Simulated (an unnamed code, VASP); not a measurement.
AlBSb2: VASP beside the unnamed code

The input INCAR:

```
PREC     = Accurate       # precision mode
ENCUT    = 520            # plane-wave cutoff, eV
EDIFF    = 1E-6           # SCF threshold, eV
ISMEAR   = 0              # smearing method
SIGMA    = 0.01           # smearing width, eV
LREAL    = F              # projectors in reciprocal space
LASPH    = T              # aspherical terms in the spheres
NELM     = 60             # most SCF steps
ALGO     = Normal         # electronic algorithm
ISIF     = 2              # what is computed and relaxed
LWAVE    = F              # write WAVECAR
LCHARG   = T              # write CHGCAR
GGA      = PE             # functional
LELF     = T              # ELF
LVHAR    = T            
NBANDS   = 26             # bands
```

File KPOINTS:

```
Automatic mesh
0
Gamma
  6 6 6
```

POSCAR

```
AlBSb2
1.0
   -2.9083657172      2.9083657172      5.6003231362
    2.9083657172     -2.9083657172      5.6003231362
    2.9083657172      2.9083657172     -5.6003231362
B Sb Al
2 4 2
Direct
    0.0000000000      0.0000000000      0.0000000000
    0.7500000000      0.2500000000      0.5000000000
    0.3750000000      0.3228987427      0.4478987427
    0.0728987427      0.6250000000     -0.0521012573
    0.8750000000      0.9271012573      0.5521012573
    0.6771012573      0.1250000000      0.0521012573
    0.5000000000      0.5000000000      0.0000000000
    0.2500000000      0.7500000000      0.5000000000
```

Input for the unnamed code:

```yaml
crystal:
  lattice:
    - [-2.9083657172, 2.9083657172, 5.6003231362]
    - [2.9083657172, -2.9083657172, 5.6003231362]
    - [2.9083657172, 2.9083657172, -5.6003231362]
  atoms:
    - { symbol: B, position: [0.0, 0.0, 0.0] }
    - { symbol: Sb, position: [0.375, 0.3228987427, 0.4478987427] }
    - { symbol: B, position: [0.75, 0.25, 0.5] }
    - { symbol: Sb, position: [0.0728987427, 0.625, -0.0521012573] }
    - { symbol: Al, position: [0.5, 0.5, 0.0] }
    - { symbol: Sb, position: [0.875, 0.9271012573, 0.5521012573] }
    - { symbol: Al, position: [0.25, 0.75, 0.5] }
    - { symbol: Sb, position: [0.6771012573, 0.125, 0.0521012573] }
kpoints:
  mp_grid: { grid: [6, 6, 6] }
hamiltonian:
  xc: pbe
scf:
  occupations: { method: fixed }
  n_extra_bands: 6
output:
  forces: true
  stress: true
  eigenvalues: true
```

Alike in both runs: task single point; functional PBE; k mesh 6 × 6 × 6; no spin polarisation.

```csv
,VASP,unnamed code
version,VASP 6.6.1,unnamed code
potentials or method,"VASP PAW PBE potentials, release 64 (B, Sb, Al)","plane waves, PAW"
plane-wave cutoff (eV),520,420
occupations,"gaussian, width 0.01 eV",fixed
valence electrons in the cell,32,72
```

VASP gave:

```
gap on the k mesh at the Fermi level (eV) : 0.64
pressure (GPa)                            : 0.3
```

**Question.** Estimate the unnamed code's values.

**Answer.** gap on the k mesh at the Fermi level (eV): 0.65; pressure (GPa): 0.0.

VASP's potentials hold 32 valence electrons a cell and the unnamed code's 72, so a difference there can come from the potentials and not from the codes.

Spin-orbit coupling is off throughout.

Time and hardware:

- unnamed code: 9.5 s of wall time on 2 threads of an Arm Neoverse V2, started by `dft run input.yaml --threads 2 --pin off --max-ram 3686MiB --backend cpu --events-out ev --progress --plain --runs-dir out`.

Each time is that of a single run on a shared host, so it is rough. A time includes anything else that the run computed. The unnamed code was a development build. These times show the scale of the cost.
